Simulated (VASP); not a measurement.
## Sn3GeIr2: single point with PBE

Sn3GeIr2:

```
CELL_PARAMETERS angstrom
-3.08594 -0.01588 3.16070
3.12698 -0.03289 3.20174
-0.01701 6.29588 -0.04876
ATOMIC_POSITIONS crystal
Ir 0.00843 0.99766 0.99673
Ir 0.48782 0.50012 0.49029
Sn 0.98884 0.50926 0.24864
Sn 0.49220 0.99263 0.74365
Sn 0.49487 0.00062 0.25164
Ge 0.99589 0.48967 0.76065
```

```
Program             : VASP 6.6.1
Task                : single point
Functional          : PBE
Potentials or basis : VASP PAW PBE potentials, release 64 (Ir, Sn_d, Ge_d)
Cutoff              : 410 eV
k mesh              : 4 × 4 × 3, shifted
Occupations         : fermi-dirac, width 0.1135 eV
Spin                : no spin polarisation
```

```
Pressure               : 3.3 GPa
Largest force          : 1.090 eV/Å
Band gap on the k mesh : zero (bands 37 and 38 overlap by 2.82 eV)
```

Forces in eV/Å, atoms in the order of the input:
```
Ir   0.566 -0.425 -0.430
Ir  -0.190  1.073  0.021
Sn  -0.217 -0.102 -0.170
Sn  -0.033  0.049  0.366
Sn  -0.162 -0.296  0.141
Ge   0.036 -0.299  0.072
```

Stress tensor (GPa, compression positive):
```
 3.83  0.28 -0.62
 0.28  3.87  0.72
-0.62  0.72  2.18
```

Levels at points of the mesh, in eV from the Fermi level:
```
           k point  band 35  band 36  band 37  band 38  band 39  band 40
(0.12, 0.12, 0.00)    -1.47    -1.15     1.54     1.84     1.92     2.10
```

Wall time 2.1 min on 1 thread of Intel Xeon 8481C, on a shared host, peak memory 0.24 GiB.

Caveat: the cell stands under pressure; spin-orbit coupling is left out, which moves the levels of the heavy elements; forces of over 1 eV/Å act on the atoms, so gaps and moduli don't describe the material at rest.
